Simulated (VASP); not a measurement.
# KF (P6_3/mmc) in VASP: G0W0 quasiparticle levels with LDA

Aim: the G0W0 quasiparticle levels of KF with LDA.

Everything below comes from runs of VASP 6.6.1. Logs are shortened: lines on timing, memory, paths and dates and some standing lists are left out, and cuts for length are marked.

### Step 1. The cell of the first run

Symmetry: P6_3/mmc, No. 194, hexagonal system. Conventional cell: a = 3.660 Å, b = 3.660 Å, c = 6.479 Å, α = 90.00°, β = 90.00°, γ = 120.00°. K (site symmetry -3m) has 6 F at 2.66 Å and 2 K at 3.24 Å within 3.5 Å. Within 3.5 Å of F (site symmetry -6m2) lie 6 K at 2.66 Å.

### Step 2. G0W0 quasiparticle levels, LDA

Contents of POSCAR:

```
KF
1.0
    3.6599347861      0.0000000000      0.0000000000
   -1.8299673931      3.1695965009      0.0000000000
    0.0000000000      0.0000000000      6.4788135034
K F
2 2
Direct
    0.0000000000      0.0000000000      0.0000000000
    0.0000000000      0.0000000000      0.5000000000
    0.3333333333      0.6666666667      0.2500000000
    0.6666666667      0.3333333333      0.7500000000
```

Contents of INCAR.step1:

```
  PREC = Accurate
  ENCUT = 500
  EDIFF = 1E-8
  ISMEAR = 0
  SIGMA = 0.01
  LREAL = F
  LASPH = T
  NELM = 80
  ALGO = Normal
  LWAVE = T
  LCHARG = F
  GGA = CA
```

Contents of INCAR.step2:

```
  PREC = Accurate
  ENCUT = 500
  EDIFF = 1E-8
  ISMEAR = 0
  SIGMA = 0.01
  LREAL = F
  LASPH = T
  NELM = 1
  ALGO = Exact
  LWAVE = T
  LCHARG = F
  GGA = CA
  NBANDS = 59
  LOPTICS = T
  ISTART = 1
```

Contents of INCAR.step3:

```
  PREC = Accurate
  ENCUT = 500
  EDIFF = 1E-8
  ISMEAR = 0
  SIGMA = 0.01
  LREAL = F
  LASPH = T
  ALGO = EVGW0
  LWAVE = F
  LCHARG = F
  GGA = CA
  NELMGW = 1
  NBANDS = 59
  ENCUTGW = 200.0
  NOMEGA = 48
  PRECFOCK = Fast
  ISTART = 1
  NBANDSGW = 24
```

Contents of KPOINTS:

```
regular mesh
0
Gamma
  3 3 2
```

Potentials or basis: VASP PAW LDA potentials, release 64 (K_sv_GW, F_GW).

The run is started by

```console
$ cat potpaw_LDA.64/K_sv_GW/POTCAR potpaw_LDA.64/F_GW/POTCAR > POTCAR
$ cp INCAR.step1 INCAR
$ mpirun -np 1 vasp_std > vasp.out
$ cp INCAR.step2 INCAR
$ mpirun -np 1 vasp_std > vasp.out
$ cp INCAR.step3 INCAR
$ mpirun -np 1 vasp_std > vasp.out
```

OUTCAR:

```text
PREC = Accurate
   ENCUT = 500
   EDIFF = 1E-8
   ISMEAR = 0
   LREAL = F
   LASPH = T
   GGA = CA
   NELMGW = 1
   ENCUTGW = 200.0
   PRECFOCK = Fast
   ISTART = 1

 ion  position               nearest neighbor table
   1  0.000  0.000  0.000-   3 2.66   4 2.66   3 2.66   4 2.66   4 2.66   3 2.66   2 3.24   2 3.24

   2  0.000  0.000  0.500-   3 2.66   4 2.66   3 2.66   4 2.66   4 2.66   3 2.66   1 3.24   1 3.24

   3  0.333  0.667  0.250-   1 2.66   2 2.66   1 2.66   2 2.66   1 2.66   2 2.66
   4  0.667  0.333  0.750-   1 2.66   2 2.66   1 2.66   2 2.66   1 2.66   2 2.66

  LATTYP: Found a hexagonal cell.
 ALAT       =     3.6599347861
 C/A-ratio  =     1.7701991653

  Lattice vectors:

 A1 = (   3.6599347861,   0.0000000000,   0.0000000000)
 A2 = (  -1.8299673931,   3.1695965009,   0.0000000000)
 A3 = (   0.0000000000,   0.0000000000,   6.4788135034)

Analysis of symmetry for initial positions (statically):
=====================================================================
 Subroutine PRICEL returns:
 Original cell was already a primitive cell.

 Routine SETGRP: Setting up the symmetry group for a
 hexagonal supercell.

 Subroutine GETGRP returns: Found 24 space group operations
 (whereof 12 operations were pure point group operations)
 out of a pool of 24 trial point group operations.

The static configuration has the point symmetry D_3d.
 The point group associated with its full space group is D_6h.

Analysis of symmetry for dynamics (positions and initial velocities):
=====================================================================
 Subroutine PRICEL returns:
 Original cell was already a primitive cell.

 Routine SETGRP: Setting up the symmetry group for a
 hexagonal supercell.

 Subroutine GETGRP returns: Found 24 space group operations
 (whereof 12 operations were pure point group operations)
 out of a pool of 24 trial point group operations.

The dynamic configuration has the point symmetry D_3d.
 The point group associated with its full space group is D_6h.

 Subroutine INISYM returns: Found 24 space group operations
 (whereof 12 operations are pure point group operations),
 and found     1 'primitive' translations

----------------------------------------------------------------------------------------

                                     Primitive cell

  volume of cell :      75.1576

  direct lattice vectors                    reciprocal lattice vectors
     3.659934786  0.000000000  0.000000000     0.273228912  0.157748786  0.000000000
    -1.829967393  3.169596501  0.000000000     0.000000000  0.315497572  0.000000000
     0.000000000  0.000000000  6.478813503     0.000000000  0.000000000  0.154349249

  length of vectors
     3.659934786  3.659934786  6.478813503     0.315497572  0.315497572  0.154349249

  position of ions in fractional coordinates (direct lattice)
     0.000000000  0.000000000  0.000000000
     0.000000000  0.000000000  0.500000000
     0.333333333  0.666666667  0.250000000
     0.666666667  0.333333333  0.750000000

  ion indices of the primitive-cell ions
   primitive index   ion index
                 1           1
                 2           2
                 3           3
                 4           4

----------------------------------------------------------------------------------------

 KPOINTS: regular mesh

Automatic generation of k-mesh.
 Grid dimensions read from file:
 generate k-points for:    3    3    2

 Generating k-lattice:

  Cartesian coordinates                     Fractional coordinates (reciprocal lattice)
     0.091076304  0.052582929  0.000000000     0.333333333 -0.000000000  0.000000000
     0.000000000  0.105165857  0.000000000     0.000000000  0.333333333  0.000000000
     0.000000000  0.000000000  0.077174625     0.000000000  0.000000000  0.500000000

  Length of vectors
     0.105165857  0.105165857  0.077174625

  Shift w.r.t. Gamma in fractional coordinates (k-lattice)
     0.000000000  0.000000000  0.000000000

 Subroutine IBZKPT returns following result:
 ===========================================

 Found      6 irreducible k-points:

 Following reciprocal coordinates:
            Coordinates               Weight
  0.000000  0.000000  0.000000      1.000000
  0.333333 -0.000000  0.000000      6.000000
  0.333333  0.333333  0.000000      2.000000
  0.000000  0.000000  0.500000      1.000000
  0.333333 -0.000000  0.500000      6.000000
  0.333333  0.333333  0.500000      2.000000
   k-points           NKPTS =      6   k-points in BZ     NKDIM =     18   number of bands    NBANDS=     59
   number of dos      NEDOS =    301   number of ions     NIONS =      4
   total plane-waves  NPLWV =  37632
   dimension x,y,z NGX =    28 NGY =   28 NGZ =   48
   dimension x,y,z NGXF=    56 NGYF=   56 NGZF=   96
   ions per type =               2   2
   NGX,Y,Z   is equivalent  to a cutoff of  12.72, 12.72, 12.32 a.u.
   NGXF,Y,Z  is equivalent  to a cutoff of  25.44, 25.44, 24.63 a.u.
 SYSTEM =  unknown system
   PREC   = accura    normal or accurate (medium, high low for compatibility)
   ISTART =      1    job   : 0-new  1-cont  2-samecut
   ICHARG =      0    charge: 1-file 2-atom 10-const
   ISPIN  =      1    spin polarized calculation?
   LNONCOLLINEAR =      F non collinear calculations
   LSORBIT =      F    spin-orbit coupling
   LASPH  =      T    aspherical Exc in radial PAW
   ENCUT  =  500.0 eV  36.75 Ry    6.06 a.u.   6.67  6.67 11.81*2*pi/ulx,y,z
   NELM   =     60;   NELMIN=  2; NELMDL=  0     # of ELM steps
   EDIFF  = 0.1E-07   stopping-criterion for ELM
   LREAL  =      F    real-space projection
   EDIFFG = 0.1E-06   stopping-criterion for IOM
   NSW    =      0    number of steps for IOM
   IBRION =     -1    ionic relax: 0-MD 1-quasi-New 2-CG
   NFREE  =      0    steps in history (QN), initial steepest desc. (CG)
   ISIF   =      0    stress and relaxation
   ISYM   =      3    0-nonsym 1-usesym 2-fastsym
   POTIM  = 0.5000    time-step for ionic-motion
   TEBEG  =    0.0;   TEEND  =   0.0 temperature during run
   PSTRESS=    0.0 pullay stress
   NELECT =      32.0000    total number of electrons
   NUPDOWN=      -1.0000    fix difference up-down
   EMIN   =  10.00;   EMAX   =-10.00  energy-range for DOS
   EFERMI =   0.00;   METHOD = LEGACY
   ISMEAR =     0;   SIGMA  =   0.01  broadening in eV -4-tet -1-fermi 0-gaus
   EFERMI_NEDOS =   21; number of points for ismear=-14 and -15
   IALGO  =     38    algorithm
   IMIX   =      4    mixing-type and parameters
     AMIX     =   0.40;   BMIX     =  1.00
     AMIX_MAG =   1.60;   BMIX_MAG =  1.00
  volume/ion in A,a.u.               =      18.79       126.80
  Fermi-wavevector in a.u.,A,eV,Ry     =   1.231593  2.327373 20.637608  1.516821
  Thomas-Fermi vector in A             =   2.366396
   LORBIT       =      0    0 simple, 1 ext, 2 COOP (PROOUT), +10 PAW based schemes
   GGA     = CA    functional components
   LHFCALC =     T    Hartree Fock is set to
   PRECFOCK=fast      Normal, Fast or Accurate (Low or Medium for compatibility)
   ENCUT4O =  -1.0   cutoff for four orbital integrals eV
   NKREDX  =     1    reduce k-point grid by
   NKREDY  =     1    reduce k-point grid by
   NKREDZ  =     1    reduce k-point grid by
   AEXX    =    1.0000 exact exchange contribution
   HFSCREEN=    0.0000 screening length (either q_TF or 0.3 A-1)
   HFSCREENC=   0.0000 screening length for correlation (either q_TF or 0.3 A-1)
   ENCUTFOCK=  -1.0 apply spherical cutoff to Coloumb kernel
   IVDW    =     0    specifies the selected vdW correction
   LEPSILON=     F    determine dielectric tensor
   LRPA    =     F    only Hartree local field effects (RPA)
   LRPAFORCE           =     F    calculate RPA forces
   ENCUTGW             = 200.0    cutoff for response function in eV
   ENCUTGWSOFT         = 160.0    soft cutoff for Coulomb kernel in GW response function in eV
   ENCUTLF             =  -1.0    cutoff for local field effects
   NELMGW              =     1    number of iterations in solving QP/BSE equation
   NELMHF              =     1    number of iterations in the inner HF iteration
   NKREDLFX            =     1    NKREDLFY  =   1   NKREDLFZ  =   1
 non-spin polarized calculation
 Gauss-broadening in eV      SIGMA  =   0.01
  energy-cutoff  :      500.00
  volume of cell :       75.16
 maximum number of plane-waves:      1943
 NGX is ok and might be reduce to    28
  NGX = 16; NGY = 16; NGZ = 28
   NGX = 13   NGY = 13   NGZ = 23
 maximum number of plane-waves:       513

 QP shifts <psi_nk| G(iteration)W_0 |psi_nk>: iteration 1
 for sc-GW calculations column KS-energies equals QP-energies in previous step
 and V_xc(KS)=  KS-energies - (<T + V_ion + V_H > + <T+V_H+V_ion>^1  + <V_x>^1)

 k-point   1 :       0.0000    0.0000    0.0000
  band No.  KS-energies  QP-energies   sigma(KS)   V_xc(KS)     V^pw_x(r,r')   Z            occupation Imag(sigma)

      1     -26.5709     -28.5311     -21.1648     -18.1067     -30.5802       0.6410       2.0000       0.9043
      2     -26.4152     -28.3923     -21.3090     -18.2341     -30.6610       0.6430       2.0000       0.8575
      3     -19.1538     -22.7615     -27.6839     -22.2331     -36.5024       0.6619       2.0000       0.9825
      4     -19.0243     -22.7034     -27.9145     -22.4484     -36.7335       0.6731       2.0000       0.9666
      5     -10.4933     -13.5518     -21.3200     -17.6325     -24.5570       0.8294       2.0000       0.1516
      6     -10.0269     -13.0786     -21.6158     -17.9565     -24.7836       0.8340       2.0000       0.1366
[... 16 lines left out ...]
     23      10.4680      14.2044      -7.7104     -12.0115      -5.1908       0.8687       0.0000      -0.0866
     24      10.4680      14.2044      -7.7104     -12.0115      -5.1908       0.8687       0.0000      -0.0866

 k-point   2 :       0.3333   -0.0000    0.0000
  band No.  KS-energies  QP-energies   sigma(KS)   V_xc(KS)     V^pw_x(r,r')   Z            occupation Imag(sigma)

      1     -26.4960     -28.4622     -21.2423     -18.1782     -30.6260       0.6417       2.0000       0.8783
      2     -26.3640     -28.3572     -21.3699     -18.2899     -30.7101       0.6471       2.0000       0.8554
      3     -19.1031     -22.7273     -27.7918     -22.3285     -36.6140       0.6634       2.0000       0.9765
      4     -19.0592     -22.7446     -27.8929     -22.4179     -36.7208       0.6731       2.0000       0.9733
      5     -10.6661     -13.7450     -21.0163     -17.3110     -24.2868       0.8310       2.0000       0.1773
      6     -10.3524     -13.4248     -21.1918     -17.5006     -24.4036       0.8324       2.0000       0.1579
[... 16 lines left out ...]
     23      11.1312      15.0131      -8.6179     -13.1300      -6.1160       0.8603       0.0000      -0.0998
     24      12.3130      16.5260      -8.5034     -13.3953      -5.8665       0.8612       0.0000      -0.1096
[... 82 lines left out ...]
     23      11.8368      15.6315      -9.3058     -13.7540      -6.7696       0.8531       0.0000      -0.1180
     24      11.8368      15.6315      -9.3058     -13.7540      -6.7696       0.8531       0.0000      -0.1180

 k-point   6 :       0.3333    0.3333    0.5000
  band No.  KS-energies  QP-energies   sigma(KS)   V_xc(KS)     V^pw_x(r,r')   Z            occupation Imag(sigma)

      1     -26.3987     -28.3823     -21.3408     -18.2657     -30.6914       0.6450       2.0000       0.8599
      2     -26.3987     -28.3823     -21.3408     -18.2657     -30.6914       0.6450       2.0000       0.8599
      3     -19.0783     -22.7519     -27.8663     -22.3925     -36.6958       0.6711       2.0000       0.9752
      4     -19.0783     -22.7519     -27.8663     -22.3925     -36.6958       0.6711       2.0000       0.9752
      5     -10.4218     -13.4896     -21.1103     -17.4139     -24.3499       0.8299       2.0000       0.1709
      6     -10.4218     -13.4896     -21.1103     -17.4139     -24.3499       0.8299       2.0000       0.1709
[... 16 lines left out ...]
     23      10.8635      14.4336      -8.5746     -12.7735      -5.9785       0.8502       0.0000      -0.1018
     24      10.8635      14.4336      -8.5746     -12.7735      -5.9785       0.8502       0.0000      -0.1018
```

Run time: 5.1 min. Hardware: 1 thread of Intel Xeon 8259CL, shared host; peak memory 0.89 GiB.

Results:

```yaml
Band_gap_on_the_k_mesh_mean-field_level: 5.84 eV, direct
Quasiparticle_gap: 9.56 eV
Least_direct_quasiparticle_gap: 9.56 eV
```

Caveat: the k points lie up to 0.66 Å⁻¹ apart; bands, screening cutoff and mesh are small and nothing is extrapolated, so the quasiparticle values aren't converged.
